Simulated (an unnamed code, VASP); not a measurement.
**K in VASP and in the unnamed code**

```xyz
5
Lattice="3.7010 -5.5240 0.0000 3.7010 5.5240 0.0000 0.0000 0.0000 8.3670" Properties=species:S:1:pos:R:3 pbc="T T T"
K     1.8505   -2.7620    2.0918
K     1.8505    2.7620    6.2753
K     1.8505    2.7620    2.0918
K     1.8505   -2.7620    6.2753
K     0.0000    0.0000    0.0000
```

Alike in both runs: task single point; functional PBE; k mesh 4 × 4 × 2; occupations gaussian, width 0.1 eV; no spin polarisation.

|  | VASP | unnamed code |
| --- | --- | --- |
| version | VASP 6.6.1 | unnamed code |
| potentials or method | VASP PAW PBE potentials, release 64 (K_sv) | scalar-relativistic, plane waves, PAW |
| plane-wave cutoff (eV) | 520 | 420 |
| valence electrons in the cell | 45 | 45 |

|  | VASP | unnamed code | unnamed code less VASP |
| --- | --- | --- | --- |
| gap on the k mesh at the Fermi level (eV) | none | none | - |
| pressure (GPa) | 1.4 | 1.4 | +0.01 |
| traceless stress, the component that is largest in VASP (GPa) | 1.05 | 1.05 | -0.002 |
| rms of the force components (eV/Å) | 0.116 | 0.116 | +0.0001 |

Atom by atom the forces differ by 0.000 eV/Å (rms over components). A gap of «none» marks a metal or a gap that the smearing closes.

The k mesh is coarse, so the values compare programs but aren't converged.
